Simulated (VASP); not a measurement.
# C (P1) in VASP: single point with r2SCAN

Aim: the single point of C with r2SCAN.

Everything below comes from runs of VASP 6.6.1. Logs are shortened: lines on timing, memory, paths and dates and some standing lists are left out, and cuts for length are marked.

### Step 1. The cell of the first run

The typed cell holds 8 atoms: a = 4.404 Å, b = 4.423 Å, c = 4.350 Å, α = 66.41°, β = 68.20°, γ = 68.22°.

### Step 2. Single point, r2SCAN (atoms moved at random and the cell strained at random)

The input, POSCAR:

```
C
1.0
   -2.4664320232     -1.4374730201      3.3532649660
    2.4830017754     -1.3779519846      3.3906407555
    0.0598316049      2.7707865338      3.3530412185
C
8
Direct
    0.1636062327      0.1638247902      0.1697707572
    0.6660659803      0.6719894424      0.1665721256
    0.6745854009      0.1632666366      0.6632644852
    0.1609991380      0.6545913299      0.6665716341
    0.8263845032      0.8421594093      0.8288352187
    0.3278941415      0.3414994450      0.8300210111
    0.3344979354      0.8367650495      0.3294890224
    0.8459666680      0.3259038971      0.3454757457
```

The input, INCAR.step1:

```
SYSTEM = C
PREC = Accurate ; ENCUT = 520
ISMEAR = 0 ; SIGMA = 0.05
LREAL = .False. ; LASPH = .True.
NELM = 80 ; NBANDS = 26
GGA = PE ; ALGO = Normal
EDIFF = 1E-4 ; LWAVE = .True.
LCHARG = .False.
```

The input, INCAR.step2:

```
SYSTEM = C
PREC = Accurate ; ENCUT = 520
EDIFF = 1E-7 ; ISMEAR = 0
SIGMA = 0.05 ; LREAL = .False.
LASPH = .True. ; NELM = 80
ALGO = Normal ; ISIF = 2
LWAVE = .False. ; LCHARG = .False.
METAGGA = R2SCAN ; LMIXTAU = .True.
NBANDS = 26 ; ISTART = 1
```

The input, KPOINTS:

```
Automatic mesh
0
Gamma
  6 6 6
  0 0 0
```

Potentials or basis: VASP PAW PBE potentials, release 64 (C).

Run with:

```
$ cat potpaw_PBE.64/C/POTCAR > POTCAR
$ cp INCAR.step1 INCAR
$ mpirun -np 1 vasp_std > vasp.out
$ cp INCAR.step2 INCAR
$ mpirun -np 1 vasp_std > vasp.out
```

OUTCAR:

```text
SYSTEM = C
   PREC = Accurate
   ENCUT = 520
   EDIFF = 1E-7
   ISMEAR = 0
   LREAL = .False.
   LASPH = .True.
   NELM = 80
   ISIF = 2
   METAGGA = R2SCAN
   ISTART = 1

 ion  position               nearest neighbor table
   1  0.164  0.164  0.170-   7 1.38   8 1.40   6 1.42
   2  0.666  0.672  0.167-   5 1.40   7 1.42   8 1.48
   3  0.675  0.163  0.663-   5 1.35   8 1.35   6 1.49
   4  0.161  0.655  0.667-   6 1.34   7 1.44   5 1.47
   5  0.826  0.842  0.829-   3 1.35   2 1.40   4 1.47
   6  0.328  0.341  0.830-   4 1.34   1 1.42   3 1.49
   7  0.334  0.837  0.329-   1 1.38   2 1.42   4 1.44
   8  0.846  0.326  0.345-   3 1.35   1 1.40   2 1.48

  LATTYP: Found a triclinic cell.
 ALAT       =     7.3080200393
 B/A-ratio  =     0.6026067379
 C/A-ratio  =     0.6574565840
 COS(alpha) =     0.0053497324
 COS(beta)  =     0.3410195592
 COS(gamma) =     0.8271419108

  Lattice vectors:

 A1 = (   0.0165697522,  -2.8154250047,   6.7439057215)
 A2 = (  -2.4664320232,  -1.4374730201,   3.3532649660)
 A3 = (   2.4231701705,  -4.1487385184,   0.0375995370)

Analysis of symmetry for initial positions (statically):
=====================================================================
 Subroutine PRICEL returns:
 Original cell was already a primitive cell.

 Routine SETGRP: Setting up the symmetry group for a
 triclinic supercell.

 Subroutine GETGRP returns: Found  1 space group operations
 (whereof  1 operations were pure point group operations)
 out of a pool of  2 trial point group operations.

The static configuration has the point symmetry C_1 .

Analysis of symmetry for dynamics (positions and initial velocities):
=====================================================================
 Subroutine PRICEL returns:
 Original cell was already a primitive cell.

 Routine SETGRP: Setting up the symmetry group for a
 triclinic supercell.

 Subroutine GETGRP returns: Found  1 space group operations
 (whereof  1 operations were pure point group operations)
 out of a pool of  2 trial point group operations.

The dynamic configuration has the point symmetry C_1 .

 Subroutine INISYM returns: Found  1 space group operations
 (whereof  1 operations are pure point group operations),
 and found     1 'primitive' translations

----------------------------------------------------------------------------------------

                                     Primitive cell

  volume of cell :      69.5899

  direct lattice vectors                    reciprocal lattice vectors
    -2.466432023 -1.437473020  3.353264966    -0.201395136 -0.116722935  0.100047721
     2.483001775 -1.377951985  3.390640756     0.202774878 -0.121722792  0.096967352
     0.059831605  2.770786534  3.353041219    -0.003640132  0.239818463  0.100127617

  length of vectors
     4.403862116  4.422724751  4.350140601     0.253364936  0.255610557  0.259907071

  position of ions in fractional coordinates (direct lattice)
     0.163606233  0.163824790  0.169770757
     0.666065980  0.671989442  0.166572126
     0.674585401  0.163266637  0.663264485
     0.160999138  0.654591330  0.666571634
     0.826384503  0.842159409  0.828835219
     0.327894142  0.341499445  0.830021011
     0.334497935  0.836765050  0.329489022
     0.845966668  0.325903897  0.345475746

  ion indices of the primitive-cell ions
   primitive index   ion index
                 1           1
                 2           2
                 3           3
                 4           4
                 5           5
                 6           6
                 7           7
                 8           8

----------------------------------------------------------------------------------------

 KPOINTS: Automatic mesh

Automatic generation of k-mesh.
 Grid dimensions read from file:
 generate k-points for:    6    6    6

 Generating k-lattice:

  Cartesian coordinates                     Fractional coordinates (reciprocal lattice)
    -0.033565856 -0.019453823  0.016674620     0.166666667 -0.000000000 -0.000000000
     0.033795813 -0.020287132  0.016161225     0.000000000  0.166666667  0.000000000
    -0.000606689  0.039969744  0.016687936    -0.000000000 -0.000000000  0.166666667

  Length of vectors
     0.042227489  0.042601759  0.043317845

  Shift w.r.t. Gamma in fractional coordinates (k-lattice)
     0.000000000  0.000000000  0.000000000

 Subroutine IBZKPT returns following result:
 ===========================================

 Found    112 irreducible k-points:

 Following reciprocal coordinates:
            Coordinates               Weight
  0.000000  0.000000  0.000000      1.000000
  0.166667 -0.000000  0.000000      2.000000
  0.333333 -0.000000  0.000000      2.000000
  0.500000  0.000000  0.000000      1.000000
  0.000000  0.166667 -0.000000      2.000000
  0.166667  0.166667  0.000000      2.000000
[... 16 lines left out ...]
  0.333333 -0.000000  0.166667      2.000000
  0.500000 -0.000000  0.166667      2.000000
 [... further k-points ...]
   k-points           NKPTS =    112   k-points in BZ     NKDIM =    112   number of bands    NBANDS=     26
   number of dos      NEDOS =    301   number of ions     NIONS =      8
   total plane-waves  NPLWV =  41472
   dimension x,y,z NGX =    36 NGY =   36 NGZ =   32
   dimension x,y,z NGXF=    72 NGYF=   72 NGZF=   64
   ions per type =               8
   NGX,Y,Z   is equivalent  to a cutoff of  13.59, 13.53, 12.23 a.u.
   NGXF,Y,Z  is equivalent  to a cutoff of  27.18, 27.06, 24.46 a.u.
 SYSTEM =  C
   PREC   = accura    normal or accurate (medium, high low for compatibility)
   ISTART =      1    job   : 0-new  1-cont  2-samecut
   ICHARG =      0    charge: 1-file 2-atom 10-const
   ISPIN  =      1    spin polarized calculation?
   LNONCOLLINEAR =      F non collinear calculations
   LSORBIT =      F    spin-orbit coupling
   LASPH  =      T    aspherical Exc in radial PAW
   ENCUT  =  520.0 eV  38.22 Ry    6.18 a.u.   8.19  8.22  8.09*2*pi/ulx,y,z
   NELM   =     80;   NELMIN=  2; NELMDL=  0     # of ELM steps
   EDIFF  = 0.1E-06   stopping-criterion for ELM
   LREAL  =      F    real-space projection
   EDIFFG = 0.1E-05   stopping-criterion for IOM
   NSW    =      0    number of steps for IOM
   IBRION =     -1    ionic relax: 0-MD 1-quasi-New 2-CG
   NFREE  =      0    steps in history (QN), initial steepest desc. (CG)
   ISIF   =      2    stress and relaxation
   ISYM   =      2    0-nonsym 1-usesym 2-fastsym
   POTIM  = 0.5000    time-step for ionic-motion
   TEBEG  =    0.0;   TEEND  =   0.0 temperature during run
   PSTRESS=    0.0 pullay stress
   NELECT =      32.0000    total number of electrons
   NUPDOWN=      -1.0000    fix difference up-down
   EMIN   =  10.00;   EMAX   =-10.00  energy-range for DOS
   EFERMI =   0.00;   METHOD = LEGACY
   ISMEAR =     0;   SIGMA  =   0.05  broadening in eV -4-tet -1-fermi 0-gaus
   EFERMI_NEDOS =   21; number of points for ismear=-14 and -15
   IALGO  =     38    algorithm
   IMIX   =      4    mixing-type and parameters
     AMIX     =   0.40;   BMIX     =  1.00
     AMIX_MAG =   1.60;   BMIX_MAG =  1.00
  volume/ion in A,a.u.               =       8.70        58.70
  Fermi-wavevector in a.u.,A,eV,Ry     =   1.263599  2.387856 21.724194  1.596683
  Thomas-Fermi vector in A             =   2.396948
   LORBIT       =      0    0 simple, 1 ext, 2 COOP (PROOUT), +10 PAW based schemes
   METAGGA = R2SCAN    functional components
   LHFCALC =     F    Hartree Fock is set to
   AEXX    =    0.0000 exact exchange contribution
   IVDW    =     0    specifies the selected vdW correction
   LEPSILON=     F    determine dielectric tensor
   LRPA    =     F    only Hartree local field effects (RPA)
 non-spin polarized calculation
 Gauss-broadening in eV      SIGMA  =   0.05
  energy-cutoff  :      520.00
  volume of cell :       69.59
 maximum number of plane-waves:      1889
 NGX is ok and might be reduce to    36

 number of electron      32.0000000 magnetization

 Free energy of the ion-electron system (eV)
  ---------------------------------------------------
  ext. energy  EPLUGINS =         0.00000000
  ---------------------------------------------------
  free energy    TOTEN  =       -78.88444430 eV

  energy without entropy =      -78.88444256  energy(sigma->0) =      -78.88444343

 E-fermi :   4.7866     XC(G=0): -11.1552

 val. band max:        4.6671437209   @ k =   0.5000  -0.1667   0.1667
 cond. band min:       4.9059783521   @ k =   0.5000  -0.1667   0.1667
 fundamental gap:      0.2388346312
 Fermi energy:         4.7865610204

 k-point     1 :       0.0000    0.0000    0.0000
  band No.  band energies     occupation
      1     -16.3664      2.00000
      2     -11.1062      2.00000
      3     -10.5380      2.00000
      4     -10.3165      2.00000
      5      -9.4072      2.00000
      6      -9.2900      2.00000
[... 18 lines left out ...]
     25      14.5788      0.00000
     26      17.3350      0.00000

 k-point     2 :       0.1667   -0.0000    0.0000
  band No.  band energies     occupation
      1     -16.1877      2.00000
      2     -12.1666      2.00000
      3     -10.9802      2.00000
      4     -10.5865      2.00000
      5      -8.9786      2.00000
      6      -8.5470      2.00000
[... 18 lines left out ...]
     25      15.1656      0.00000
     26      16.5912      0.00000

 k-point     3 :       0.3333   -0.0000    0.0000
  band No.  band energies     occupation
      1     -15.6564      2.00000
      2     -13.5874      2.00000
      3     -11.3956      2.00000
      4     -10.9886      2.00000
      5      -7.9038      2.00000
      6      -7.3917      2.00000
[... 572 lines left out ...]
 k-point    23 :       0.3333   -0.0000    0.1667
  band No.  band energies     occupation
      1     -15.7858      2.00000
      2     -12.8171      2.00000
      3     -12.4049      2.00000
      4      -9.9635      2.00000
      5      -8.9397      2.00000
      6      -6.8320      2.00000
[... 18 lines left out ...]
     25      15.0173      0.00000
     26      15.5289      0.00000

 k-point    24 :       0.5000   -0.0000    0.1667
  band No.  band energies     occupation
      1     -15.0811      2.00000
      2     -14.1195      2.00000
      3     -12.7197      2.00000
      4      -9.7554      2.00000
      5      -8.3554      2.00000
      6      -5.7451      2.00000
[... 18 lines left out ...]
     25      15.4851      0.00000
     26      16.0912      0.00000

 [... further k-points ...]
[... 5 lines left out ...]
  --------------------------------------------------------------------------------------
  -------------------------------------------------------------------------------------
  Total        0.0856968      9.5255522      0.4017113     -6.0502089     -0.1138702     -0.0068526
  in kB        1.9730085    219.3079625      9.2486488   -139.2947063     -2.6216481     -0.1577675
  external PRESSURE =      76.8432066 kB  Pullay stress =       0.0000000 kB

 VOLUME and BASIS-vectors are now :
 -----------------------------------------------------------------------------
  energy-cutoff  :      520.00
  volume of cell :       69.59
      direct lattice vectors                 reciprocal lattice vectors
    -2.466432023 -1.437473020  3.353264966    -0.201395136 -0.116722935  0.100047721
     2.483001775 -1.377951985  3.390640756     0.202774878 -0.121722792  0.096967352
     0.059831605  2.770786534  3.353041219    -0.003640132  0.239818463  0.100127617

 POSITION                                       TOTAL-FORCE (eV/Angst)
 -----------------------------------------------------------------------------------
      0.01341      0.00948      1.67333        -0.114406     -1.409976      0.456732
      0.03571     -1.42189      5.07049        -1.089433      0.790721      0.070770
     -1.21874      0.64309      5.03960         3.394637      1.386534      0.178339
      1.26814      0.71350      4.99440         2.887170     -2.180012      0.932139
      0.10245     -0.05184      8.40566        -3.587936      1.569413     -0.227132
      0.08888      1.35790      5.04051        -3.172000      1.235527     -0.237744
      1.27239     -0.72091      5.06362        -1.198439      1.435985     -0.359684
     -1.25663     -0.70789      5.10017         2.880406     -2.828192     -0.813420
 -----------------------------------------------------------------------------------
    total drift:                               -0.000024     -0.000125     -0.000244

  FREE ENERGIE OF THE ION-ELECTRON SYSTEM (eV)
  ---------------------------------------------------
  free  energy   TOTEN  =       -78.8844442984 eV

  energy  without entropy=      -78.8844425578  energy(sigma->0) =      -78.88444343
```

It took 13 min on 1 thread of AMD EPYC 7R43 (Zen 3), shared host; peak memory 0.24 GiB.

Results:

```yaml
Free_energy: -78.8844 eV
Pressure: 7.7 GPa
Largest_force: 4.118 eV/Å
```

Forces in eV/Å, atoms in the order of the input:
```
C   -0.114 -1.410  0.457
C   -1.089  0.791  0.071
C    3.395  1.387  0.178
C    2.887 -2.180  0.932
C   -3.588  1.569 -0.227
C   -3.172  1.236 -0.238
C   -1.198  1.436 -0.360
C    2.880 -2.828 -0.813
```

Caveat: the cell differs from its parent crystal (atoms moved at random and the cell strained at random); the stress differs along the axes, from 0 to 22 GPa; the PAW data sets were made with another functional, which shifts forces and pressure a little.
